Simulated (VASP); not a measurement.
Write the native input for VASP 6.6.1 that does the following.

| Item | Value |
| --- | --- |
| Task | single point |
| Functional | PBE |
| Potentials or basis | VASP PAW PBE potentials, release 64 (Mg, S) |
| Cutoff | 600 eV |
| k mesh | 5 × 5 × 5 |
| Occupations | methfessel-paxton, width 0.15 eV |
| Spin | no spin polarisation |
| Dipole correction | no |
| Further INCAR settings | ALGO = Normal; EDIFF = 1e-06; NBANDS = 16 |

The structure of MgS lies in POSCAR:

```
MgS
1.0
    0.0000000000      2.6016500000      2.6016500000
    2.6016500000      0.0000000000      2.6016500000
    5.2033000000      5.2033000000      0.0000000000
Mg S
2 2
Direct
    0.0000000000      0.0000000000      0.0000000000
    0.0000000000      0.0000000000      0.5000000000
    0.5000000000      0.5000000000      0.2500000000
    0.5000000000      0.5000000000      0.7500000000
```

One way to write it, as run:

INCAR

```
PREC = Accurate
ENCUT = 600
EDIFF = 1E-6
ISMEAR = 1
SIGMA = 0.15
LREAL = F
LASPH = T
NELM = 120
ALGO = Normal
ISIF = 2
LWAVE = F
LCHARG = T
GGA = PE
LELF = T
LVHAR = T
NBANDS = 16
GGA_COMPAT = F
```

KPOINTS

```
regular mesh
0
Gamma
  5 5 5
```

Potentials or basis: VASP PAW PBE potentials, release 64 (Mg, S).

The run is started by

```bash
$ cat potpaw_PBE.64/Mg/POTCAR potpaw_PBE.64/S/POTCAR > POTCAR
$ mpirun -np 1 vasp_std > vasp.out
```

Results of the run:

```json
{
  "Pressure": "0.9 GPa",
  "Band gap on the k mesh": "3.18 eV"
}
```

Caveat: an odd mesh through Γ misses points on the zone boundary, where band edges can lie.

Wall time 20 s on 1 thread of Intel Xeon 8481C, with other jobs on the host, peak memory 0.23 GiB.
